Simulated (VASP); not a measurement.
# AlAs in VASP: a series of runs, part 2 of 2

VASP 6.6.1. The steps go on from the part before.

**5. Single point, PBE+D3(BJ) (layers slid over each other)**

File INCAR:

```
SYSTEM = AlAs
PREC = Accurate
ENCUT = 400
EDIFF = 1E-6
ISMEAR = 0
SIGMA = 0.05
LREAL = .False.
LASPH = .True.
NELM = 120
ALGO = Normal
ISIF = 2
LWAVE = .False.
LCHARG = .False.
LDIPOL = .True.
IDIPOL = 3
DIPOL = 0.5 0.5 0.380
GGA = PE
IVDW = 12
NBANDS = 16
GGA_COMPAT = .False.
NELMDL = -8
```

File KPOINTS:

```
regular mesh
0
Gamma
  9 9 1
  0 0 0
```

File POSCAR:

```
AlAs
1.0
    4.0381638309      0.0000000000      0.0000000000
   -2.0190819154      3.4971524622      0.0000000000
    0.0000000000      0.0000000000     18.4172773539
Al As
2 2
Direct
    0.3333333333      0.6666666667      0.2692384212
    0.8888888889      0.1111111111      0.5151292002
    0.6666666667      0.3333333333      0.2443357894
    1.2222222222     -0.2222222222      0.4902265684
```

Potentials or basis: VASP PAW PBE potentials, release 64 (Al, As).

On the command line:

```bash
> cat potpaw_PBE.64/Al/POTCAR potpaw_PBE.64/As/POTCAR > POTCAR
> mpirun -np 1 vasp_std > vasp.out
```

OUTCAR:

```text
SYSTEM = AlAs
   PREC = Accurate
   ENCUT = 400
   EDIFF = 1E-6
   ISMEAR = 0
   LREAL = .False.
   LASPH = .True.
   NELM = 120
   ISIF = 2
   GGA = PE
   IVDW = 12
   NELMDL = -8
 IVDW          = 12

 ion  position               nearest neighbor table
   1  0.333  0.667  0.269-   3 2.38   3 2.38   3 2.38
   2  0.889  0.111  0.515-   4 2.38   4 2.38   4 2.38
   3  0.667  0.333  0.244-   1 2.38   1 2.38   1 2.38
   4  0.222  0.778  0.490-   2 2.38   2 2.38   2 2.38

  LATTYP: Found a hexagonal cell.
 ALAT       =     4.0381638309
 C/A-ratio  =     4.5608048918

  Lattice vectors:

 A1 = (   4.0381638309,   0.0000000000,   0.0000000000)
 A2 = (  -2.0190819154,   3.4971524622,   0.0000000000)
 A3 = (   0.0000000000,   0.0000000000,  18.4172773539)

Analysis of symmetry for initial positions (statically):
=====================================================================
 Subroutine PRICEL returns:
 Original cell was already a primitive cell.

 Routine SETGRP: Setting up the symmetry group for a
 hexagonal supercell.

 Subroutine GETGRP returns: Found  2 space group operations
 (whereof  2 operations were pure point group operations)
 out of a pool of 24 trial point group operations.

The static configuration has the point symmetry C_1h.

Analysis of symmetry for dynamics (positions and initial velocities):
=====================================================================
 Subroutine PRICEL returns:
 Original cell was already a primitive cell.

 Routine SETGRP: Setting up the symmetry group for a
 hexagonal supercell.

 Subroutine GETGRP returns: Found  2 space group operations
 (whereof  2 operations were pure point group operations)
 out of a pool of 24 trial point group operations.

The dynamic configuration has the point symmetry C_1h.

 Subroutine INISYM returns: Found  2 space group operations
 (whereof  2 operations are pure point group operations),
 and found     1 'primitive' translations
[... 123 lines left out ...]
   GGA     = PE    functional components
   LHFCALC =     F    Hartree Fock is set to
   AEXX    =    0.0000 exact exchange contribution
   IVDW    =    12    specifies the selected vdW correction
   LEPSILON=     F    determine dielectric tensor
   LRPA    =     F    only Hartree local field effects (RPA)
 non-spin polarized calculation
 Gauss-broadening in eV      SIGMA  =   0.05
  energy-cutoff  :      400.00
  volume of cell :      260.09
 maximum number of plane-waves:      4789
   NGX = 13   NGY = 13   NGZ = 61

 number of electron      15.9999998 magnetization

 dipolmoment           0.000000      0.000000     -0.137581 electrons x Angstroem

 Free energy of the ion-electron system (eV)
  ---------------------------------------------------
  ext. energy  EPLUGINS =         0.00000000
  ---------------------------------------------------
  free energy    TOTEN  =       -16.80109143 eV

  energy without entropy =      -16.80109143  energy(sigma->0) =      -16.80109143

 E-fermi :  -1.3822     XC(G=0):  -4.1390

 val. band max:       -1.6107708825   @ k =   0.3333   0.3333   0.0000
 cond. band min:      -0.7183095405   @ k =   0.0000   0.0000   0.0000
 fundamental gap:      0.8924613420
 Fermi energy:        -1.3822006204

 k-point     1 :       0.0000    0.0000    0.0000
  band No.  band energies     occupation
      1     -13.4245      2.00000
      2     -12.4724      2.00000
      3      -4.7616      2.00000
      4      -3.5437      2.00000
      5      -3.0770      2.00000
      6      -3.0725      2.00000
[... 433 lines left out ...]
      3      -7.4392      2.00000
      4      -6.4970      2.00000
      5      -5.3711      2.00000
      6      -4.4315      2.00000
[... 8 lines left out ...]
     15       4.2786      0.00000
     16       4.7522      0.00000

 [... further k-points ...]

------------------------ aborting loop because EDIFF is reached ----------------------------------------

 vacuum level on the upper side and lower side of the slab       (xc-potential included)        -0.930         0.676

 Edisp (eV)   -0.67655

 E8    (eV) :    -0.3021

  FORCE on cell =-STRESS in cart. coord.  units (eV):
  Direction    XX          YY          ZZ          XY          YZ          ZX
  --------------------------------------------------------------------------------------
  -------------------------------------------------------------------------------------
  Total       0.06055     0.11821    -0.75259     0.04993    -0.04610     0.07984
  in kB       0.37299     0.72818    -4.63603     0.30760    -0.28395     0.49182
  external pressure =       -1.18 kB  Pullay stress =        0.00 kB

 VOLUME and BASIS-vectors are now :
 -----------------------------------------------------------------------------
  energy-cutoff  :      400.00
  volume of cell :      260.09
      direct lattice vectors                 reciprocal lattice vectors
     4.038163831  0.000000000  0.000000000     0.247637303  0.142973464  0.000000000
    -2.019081915  3.497152462  0.000000000     0.000000000  0.285946927  0.000000000
     0.000000000  0.000000000 18.417277354     0.000000000  0.000000000  0.054296842

 POSITION                                       TOTAL-FORCE (eV/Angst)
 -----------------------------------------------------------------------------------
     -0.00000      2.33143      4.95864        -0.015405      0.008894      0.147045
      3.36514      0.38857      9.48728        -0.015044      0.008686     -0.049484
      2.01908      1.16572      4.50000        -0.005259      0.003036      0.024897
     -0.67303      2.72001      9.02864         0.035708     -0.020616     -0.122458
 -----------------------------------------------------------------------------------
    total drift:                               -0.000035      0.000020      0.000015

  FREE ENERGIE OF THE ION-ELECTRON SYSTEM (eV)
  ---------------------------------------------------
  free  energy   TOTEN  =       -17.4776406557 eV

  energy  without entropy=      -17.4776406557  energy(sigma->0) =      -17.47764066

 vacuum level on the upper side and lower side of the slab         2.239         3.999
```

It took 2.7 min on 1 thread of Intel Xeon 8481C, shared host; peak memory 0.32 GiB.

What came out:

- Free energy: -17.4776 eV
- Largest force: 0.148 eV/Å
- Band gap on the k mesh: 0.89 eV (least direct gap 1.20 eV)
- Dispersion energy per atom: -0.169 eV

Forces on the atoms (eV/Å):
```
Al  -0.015  0.009  0.147
Al  -0.015  0.009 -0.049
As  -0.005  0.003  0.025
As   0.036 -0.021 -0.122
```

Levels at points of the mesh, in eV from the valence-band top:
| k point | band 6 | band 7 | band 8 | band 9 | band 10 | band 11 |
| --- | --- | --- | --- | --- | --- | --- |
| (0.00, 0.00, 0.00) | -1.46 | -0.52 | -0.51 | 0.89 | 1.87 | 2.83 |

Caveat: the cell differs from its parent crystal (layers slid over each other).

**6. The runs side by side**

| cell | gap on the mesh (eV) | largest force (eV/Å) |
| --- | --- | --- |
| as given, atomic positions A | 0.93 | 0.08 |
| as given, atomic positions B | 0.89 | 0.10 |
| as given, atomic positions C | 1.14 | 0.17 |
| as given, atomic positions D | 0.89 | 0.15 |

Alike in all rows: task single point; level PBE+D3(BJ); potentials or basis VASP PAW PBE potentials, release 64 (Al, As); no spin polarisation; k mesh 9 × 9 × 1; cutoff (eV) 400; smearing gaussian 0.05 eV.

Absolute energies hang on the potentials; compare differences alone.
